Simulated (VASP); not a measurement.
# Si (Fd-3m) in VASP: single point with PBE

Aim: the single point of Si with PBE.

Everything below comes from runs of VASP 6.6.1. Logs are shortened: lines on timing, memory, paths and dates and some standing lists are left out, and cuts for length are marked.

## 1. The cell of the first run

The structure is cubic, space group Fd-3m (No. 227). The conventional cell has a = 5.560 Å, b = 5.560 Å, c = 5.560 Å, α = 90.00°, β = 90.00°, γ = 90.00°. Si (site symmetry -43m) has 4 Si at 2.41 Å within 3.2 Å.

## 2. Single point, PBE (21.48 Å³/atom)

Contents of INCAR:

```
PREC = Accurate
ENCUT = 520
EDIFF = 1E-7
ISMEAR = -1
SIGMA = 0.05
LREAL = F
LASPH = T
NELM = 80
ALGO = Normal
ISIF = 2
LWAVE = F
LCHARG = T
GGA = PE
LELF = T
LVHAR = T
NBANDS = 11
```

Contents of KPOINTS:

```
Automatic mesh
0
Gamma
  13 13 13
```

Contents of POSCAR:

```
Si
1.0
    0.0000000000      2.7797586233      2.7797586233
    2.7797586233      0.0000000000      2.7797586233
    2.7797586233      2.7797586233      0.0000000000
Si
2
Direct
    0.0000000000      0.0000000000      0.0000000000
    0.2500000000      0.2500000000      0.2500000000
```

Potentials or basis: VASP PAW PBE potentials, release 64 (Si).

On the command line:

```sh
> cat potpaw_PBE.64/Si/POTCAR > POTCAR
> mpirun -np 1 vasp_std > vasp.out
```

OUTCAR:

```text
PREC = Accurate
   ENCUT = 520
   EDIFF = 1E-7
   ISMEAR = -1
   LREAL = F
   LASPH = T
   NELM = 80
   ISIF = 2
   GGA = PE

 ion  position               nearest neighbor table
   1  0.000  0.000  0.000-   2 2.41   2 2.41   2 2.41   2 2.41
   2  0.250  0.250  0.250-   1 2.41   1 2.41   1 2.41   1 2.41

  LATTYP: Found a face centered cubic cell.
 ALAT       =     5.5595172466

  Lattice vectors:

 A1 = (   0.0000000000,   2.7797586233,   2.7797586233)
 A2 = (   2.7797586233,   0.0000000000,   2.7797586233)
 A3 = (   2.7797586233,   2.7797586233,   0.0000000000)

Analysis of symmetry for initial positions (statically):
=====================================================================
 Subroutine PRICEL returns:
 Original cell was already a primitive cell.

 Routine SETGRP: Setting up the symmetry group for a
 face centered cubic supercell.

 Subroutine GETGRP returns: Found 48 space group operations
 (whereof 24 operations were pure point group operations)
 out of a pool of 48 trial point group operations.

The static configuration has the point symmetry T_d .
 The point group associated with its full space group is O_h .

Analysis of symmetry for dynamics (positions and initial velocities):
=====================================================================
 Subroutine PRICEL returns:
 Original cell was already a primitive cell.

 Routine SETGRP: Setting up the symmetry group for a
 face centered cubic supercell.

 Subroutine GETGRP returns: Found 48 space group operations
 (whereof 24 operations were pure point group operations)
 out of a pool of 48 trial point group operations.

The dynamic configuration has the point symmetry T_d .
 The point group associated with its full space group is O_h .

 Subroutine INISYM returns: Found 48 space group operations
 (whereof 24 operations are pure point group operations),
 and found     1 'primitive' translations

----------------------------------------------------------------------------------------

                                     Primitive cell

  volume of cell :      42.9587

  direct lattice vectors                    reciprocal lattice vectors
     0.000000000  2.779758623  2.779758623    -0.179871733  0.179871733  0.179871733
     2.779758623  0.000000000  2.779758623     0.179871733 -0.179871733  0.179871733
     2.779758623  2.779758623  0.000000000     0.179871733  0.179871733 -0.179871733

  length of vectors
     3.931172345  3.931172345  3.931172345     0.311546980  0.311546980  0.311546980
[... 89 lines left out ...]
   POTIM  = 0.5000    time-step for ionic-motion
   TEBEG  =    0.0;   TEEND  =   0.0 temperature during run
   PSTRESS=    0.0 pullay stress
   NELECT =       8.0000    total number of electrons
   NUPDOWN=      -1.0000    fix difference up-down
   EMIN   =  10.00;   EMAX   =-10.00  energy-range for DOS
   EFERMI =   0.00;   METHOD = LEGACY
   ISMEAR =    -1;   SIGMA  =   0.05  broadening in eV -4-tet -1-fermi 0-gaus
   EFERMI_NEDOS =   21; number of points for ismear=-14 and -15
   IALGO  =     38    algorithm
   IMIX   =      4    mixing-type and parameters
     AMIX     =   0.40;   BMIX     =  1.00
     AMIX_MAG =   1.60;   BMIX_MAG =  1.00
  volume/ion in A,a.u.               =      21.48       144.95
  Fermi-wavevector in a.u.,A,eV,Ry     =   0.934877  1.766661 11.891420  0.873995
  Thomas-Fermi vector in A             =   2.061727
   LORBIT       =      0    0 simple, 1 ext, 2 COOP (PROOUT), +10 PAW based schemes
   GGA     = PE    functional components
   LHFCALC =     F    Hartree Fock is set to
   AEXX    =    0.0000 exact exchange contribution
   IVDW    =     0    specifies the selected vdW correction
   LEPSILON=     F    determine dielectric tensor
   LRPA    =     F    only Hartree local field effects (RPA)
 non-spin polarized calculation
  energy-cutoff  :      520.00
  volume of cell :       42.96
 maximum number of plane-waves:      1185
 NGX is ok and might be reduce to    30
   NGX = 15   NGY = 15   NGZ = 15

 number of electron       8.0000000 magnetization

 Free energy of the ion-electron system (eV)
  ---------------------------------------------------
  ext. energy  EPLUGINS =         0.00000000
  ---------------------------------------------------
  free energy    TOTEN  =       -10.82326313 eV

  energy without entropy =      -10.82325757  energy(sigma->0) =      -10.82326035

 E-fermi :   5.4790     XC(G=0):  -9.1360

 val. band max:        5.1365514365   @ k =   0.0000   0.0000   0.0000
 cond. band min:       5.8486319504   @ k =   0.3846   0.3846   0.0000
 fundamental gap:      0.7120805139
 Fermi energy:         5.4790188164

 k-point     1 :       0.0000    0.0000    0.0000
  band No.  band energies     occupation
      1      -6.3518      2.00000
      2       5.1366      1.99788
      3       5.1366      1.99788
      4       5.1366      1.99788
      5       7.6706      0.00000
      6       7.6706      0.00000
      7       7.6706      0.00000
      8       7.7186      0.00000
      9      12.8177      0.00000
     10      12.8177      0.00000
     11      12.8251      0.00000
[... 309 lines left out ...]
 k-point    24 :       0.4615    0.1538    0.0000
  band No.  band energies     occupation
      1      -4.2748      2.00000
      2      -0.9199      2.00000
      3       2.7670      2.00000
      4       3.4981      2.00000
      5       7.1873      0.00000
      6       8.9157      0.00000
      7       9.6425      0.00000
      8      11.0317      0.00000
      9      14.4076      0.00000
     10      15.7056      0.00000
     11      16.0945      0.00000

 [... further k-points ...]

------------------------ aborting loop because EDIFF is reached ----------------------------------------

  FORCE on cell =-STRESS in cart. coord.  units (eV):
  Direction    XX          YY          ZZ          XY          YZ          ZX
  --------------------------------------------------------------------------------------
  -------------------------------------------------------------------------------------
  Total       -1.0588394     -1.0588394     -1.0588394      0.0000000      0.0000000      0.0000000
  in kB      -39.4902089    -39.4902089    -39.4902089      0.0000000      0.0000000      0.0000000
  external PRESSURE =     -39.4902089 kB  Pullay stress =       0.0000000 kB

 VOLUME and BASIS-vectors are now :
 -----------------------------------------------------------------------------
  energy-cutoff  :      520.00
  volume of cell :       42.96
      direct lattice vectors                 reciprocal lattice vectors
     0.000000000  2.779758623  2.779758623    -0.179871733  0.179871733  0.179871733
     2.779758623  0.000000000  2.779758623     0.179871733 -0.179871733  0.179871733
     2.779758623  2.779758623  0.000000000     0.179871733  0.179871733 -0.179871733

 POSITION                                       TOTAL-FORCE (eV/Angst)
 -----------------------------------------------------------------------------------
      0.00000      0.00000      0.00000        -0.000000     -0.000000     -0.000000
      1.38988      1.38988      1.38988         0.000000      0.000000      0.000000
 -----------------------------------------------------------------------------------
    total drift:                               -0.000000     -0.000000     -0.000000

  FREE ENERGIE OF THE ION-ELECTRON SYSTEM (eV)
  ---------------------------------------------------
  free  energy   TOTEN  =       -10.8232631282 eV

  energy  without entropy=      -10.8232575664  energy(sigma->0) =      -10.82326035
```

Wall time 26 s (1 thread of Intel Xeon Platinum 8488C (Sapphire Rapids), shared host); peak memory 0.17 GiB.

Results:

```
Free energy            : -10.8233 eV
Pressure               : -3.9 GPa
Band gap on the k mesh : 0.71 eV (least direct gap 2.43 eV)
```

Levels at points of the mesh, in eV from the valence-band top:
```
           k point  band 2  band 3  band 4  band 5  band 6  band 7
(0.00, 0.00, 0.00)    0.00    0.00    0.00    2.53    2.53    2.53
```

Caveat: the cell stands under tension; an odd mesh through Γ misses points on the zone boundary, where band edges can lie.
